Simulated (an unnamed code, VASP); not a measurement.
## Pt in VASP and in the unnamed code

```
Pt
1.0
     0.00000    1.94930    1.94930
     1.94930    0.00000    1.94930
     1.94930    1.94930    0.00000
Pt
1
Direct
  0.00000 0.00000 0.00000
```

Alike in both runs: functional PBEsol; dispersion D4; k mesh 18 × 18 × 18; occupations gaussian, width 0.1 eV; no spin polarisation.

The unnamed code relaxed the structure, and its values are those at the end. VASP's run is a single point on that final structure, the one shown.

|  | VASP | unnamed code |
| --- | --- | --- |
| version | VASP 6.6.1 | unnamed code |
| potentials or method | VASP PAW PBE potentials, release 64 (Pt) | scalar-relativistic, plane waves, PAW |
| plane-wave cutoff (eV) | 500 | 420 |
| valence electrons in the cell | 10 | 18 |

VASP gave:

```
gap on the k mesh at the Fermi level (eV) : none
pressure (GPa)                            : -0.4
```

Question: Estimate the unnamed code's values.

Answer: gap on the k mesh at the Fermi level (eV): none; pressure (GPa): 0.0.

VASP's potentials were made for PBE, not for PBEsol, and the unnamed code warns of the same on its side. A gap of «none» marks a metal or a gap that the smearing closes. VASP's potentials hold 10 valence electrons a cell and the unnamed code's 18, so a difference there can come from the potentials and not from the codes.

Spin-orbit coupling is off throughout.

Time and hardware:

|  | VASP | unnamed code |
| --- | --- | --- |
| wall time | not given | 12 s |
| run on | 1 core | 4 threads |
| processor | Intel Xeon 8259CL | AMD EPYC (Zen 3) |
| launch command | `mpirun -np 1 vasp_std > vasp.out` | `dft run input.yaml --threads 4 --pin off --max-ram 11264MiB --backend cpu --events-out ev --progress --plain --runs-dir out` |

Each run was timed once on a host shared with other jobs, which can slow it. The unnamed code's time covers its whole relaxation, of 7 steps. The unnamed code was a development build.
